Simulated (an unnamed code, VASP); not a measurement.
WAu2 in VASP and in the unnamed code

```
CELL_PARAMETERS angstrom
4.92407 0.00000 0.00000
0.00000 4.92407 0.00000
0.00000 0.00000 4.92407
ATOMIC_POSITIONS crystal
W 0.00000 0.00000 0.00000
W 0.50000 0.50000 0.50000
Au 0.25000 0.25000 0.25000
Au 0.25000 0.75000 0.75000
Au 0.75000 0.75000 0.25000
Au 0.75000 0.25000 0.75000
```

Alike in both runs: task relaxation of cell and atoms; functional PBE; k mesh 4 × 4 × 4; occupations gaussian, width 0.1 eV; no spin polarisation.

|  | VASP | unnamed code |
| --- | --- | --- |
| version | VASP 6.6.1 | unnamed code |
| potentials or method | VASP PAW PBE potentials, release 64 (W_sv, Au), cutoff 600 eV | scalar-relativistic, plane waves, PAW |
| valence electrons in the cell | 72 | 104 |

VASP gave:

| Quantity | Value |
| --- | --- |
| gap on the k mesh at the Fermi level, each at its own relaxed structure (eV) | none |
| relaxed volume (Å³/atom) | 32.40 |
| relaxed cell length with the largest relative difference (Å) | 5.793 |

**Question.** Which values does the unnamed code return?

**Answer.** gap on the k mesh at the Fermi level, each at its own relaxed structure (eV): none; relaxed volume (Å³/atom): 32.38; relaxed cell length with the largest relative difference (Å): 5.792.

A gap of «none» marks a metal or a gap that the smearing closes. VASP's potentials hold 72 valence electrons a cell and the unnamed code's 104, so a difference there can come from the potentials and not from the codes.

Neither program's run includes spin-orbit coupling. Noted on VASP's run: the volume moved by over 15 %.

Cost of the runs:

|  | VASP | unnamed code |
| --- | --- | --- |
| wall time | not given | 58 s |
| run on | 1 core | 1 thread |
| processor | Intel Xeon Platinum 8175M (Skylake/Cascade Lake) | Arm Neoverse V2 |
| launch command | `mpirun -np 1 vasp_std > vasp.out` | `dft run input.yaml --threads 1 --pin off --max-ram 2560MiB --backend cpu --events-out ev --progress --plain --runs-dir out` |

Each time is that of a single run on a host shared with other jobs, which can slow it. The unnamed code's time covers its whole relaxation, of 10 steps. The unnamed code was a development build. These times show the scale of the cost.
